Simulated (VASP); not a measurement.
CdSb2O4:

```xyz
7
Lattice="0.0000 4.1952 4.1952 4.1952 0.0000 4.1952 4.1952 4.1952 0.0000" Properties=species:S:1:pos:R:3 pbc="T T T"
Cd    0.0000    0.0000    0.0000
Sb    4.1952    4.1952    4.1952
Sb    2.0976    2.0976    2.0976
O     7.3174    7.3174    7.3174
O     5.2682    5.2682    7.3174
O     5.2682    7.3174    5.2682
O     7.3174    5.2682    5.2682
```

The cell was generated, and may not be a known phase.

- Program: VASP 6.6.1
- Task: relaxation of cell and atoms
- Functional: PBE
- Potentials or basis: VASP PAW PBE potentials, release 64 (Cd, Sb, O)
- Cutoff: 600 eV
- k mesh: 3 × 3 × 3
- Occupations: gaussian, width 0.15 eV
- Spin: no spin polarisation

At the start: pressure 1.8 GPa; volume 21.10 Å³/atom.

Problem. How do energy, volume and symmetry change on relaxing?

Solution. Over 6 steps the energy falls by 388.1 meV/atom and the volume is 16.76 Å³/atom (-20.5 %); space group F-43m (No. 216, to 0.1 Å) before and after.

Step by step:
```
step  energy change (eV)  largest force (eV/Å)  pressure (GPa)  volume (Å³)
   1              0.0000                3.9346            1.83       147.67
   2             -1.1974                0.2831           -8.62       152.87
   3             -1.1989                0.3716           -8.33       152.62
   4             -2.3487                0.4066           -5.75       131.19
   5             -2.7155                0.0857            0.33       116.25
   6             -2.7166                0.0116           -0.32       117.33
```

Final structure:
```
Cd Sb O
1.0
     0.00000    3.88557    3.88557
     3.88557    0.00000    3.88557
     3.88557    3.88557    0.00000
Cd Sb O
1 2 4
Direct
  0.00000 0.00000 0.00000
  0.50000 0.50000 0.50000
  0.25000 0.25000 0.25000
  0.84791 0.84791 0.84791
  0.84791 0.84791 0.45627
  0.84791 0.45627 0.84791
  0.45627 0.84791 0.84791
```

Caveat: the k points lie up to 0.47 Å⁻¹ apart in the final cell; the volume moved by over 15 % at a fixed basis, so the end points are rough.

Time and hardware: the PBE cell relaxation behind this (7 atoms in its input) took 3.9 min of wall time on one MPI rank of Intel Xeon (Emerald Rapids). Launch command: `mpirun -np 1 vasp_std > vasp.out`. The host was shared with other jobs.
